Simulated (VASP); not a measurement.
Be3Te2S:

```xyz
6
Lattice="-2.9542 2.9542 3.3775 2.9542 -2.9542 3.3775 2.9542 2.9542 -3.3775" Properties=species:S:1:pos:R:3 pbc="T T T"
Be    0.0000    0.0000    4.8754
Be    0.0000    0.0000    1.8795
Be    0.0000    0.0000    3.3775
Te    0.0000    2.9542    1.6887
Te    2.9542    0.0000    1.6887
S     0.0000    0.0000    0.0000
```

The cell was generated, and may not be a known phase.

* Program: VASP 6.6.1
* Task: relaxation of cell and atoms
* Functional: PBE
* Potentials or basis: VASP PAW PBE potentials, release 64 (Be, Te, S)
* Cutoff: 600 eV
* k mesh: 3 × 3 × 3
* Occupations: gaussian, width 0.15 eV
* Spin: no spin polarisation

At the start: pressure 10.8 GPa; volume 19.65 Å³/atom.

How do energy, volume and symmetry change on relaxing?

Over 11 steps the energy falls by 884.2 meV/atom and the volume is 19.39 Å³/atom (-1.3 %); space group I4/mmm (No. 139, to 0.1 Å) before and after.

Step by step:
```tsv
step	energy change (eV)	largest force (eV/Å)	pressure (GPa)	volume (Å³)
1	0.0000	9.6412	10.79	117.90
2	-4.2604	2.9234	-2.53	138.47
3	-4.5290	1.7635	-1.40	131.58
4	-4.5156	2.0863	-1.70	132.86
5	-5.0742	0.1303	-4.36	129.87
6	-5.1077	0.1318	-4.61	128.92
7	-5.2886	0.0319	-0.49	117.09
8	-5.2886	0.0340	-0.43	116.95
9	-5.3035	0.1173	-0.04	116.40
10	-5.3038	0.1308	0.02	116.32
11	-5.3051	0.0632	-0.05	116.33
```

Final structure:
```
Be Te S
1.0
    -2.64516    2.64516    4.15652
     2.64516   -2.64516    4.15652
     2.64516    2.64516   -4.15652
Be Te S
3 2 1
Cartesian
  0.0000 0.0000 6.3369
  0.0000 0.0000 1.9761
  0.0000 0.0000 4.1565
  0.0000 2.6452 2.0783
  2.6452 0.0000 2.0783
  0.0000 0.0000 0.0000
```

Caveat: the k points lie up to 0.47 Å⁻¹ apart in the final cell, too coarse for converged energies and pressures of a metal; the relaxation stopped at a loose force limit of 0.08 eV/Å, so its end isn't a converged minimum.

The PBE cell relaxation behind this (6 atoms in its input) needed 3.9 min on one MPI rank of Intel Xeon 8481C. Command: `mpirun -np 1 vasp_std > vasp.out`. The host was shared with other jobs.
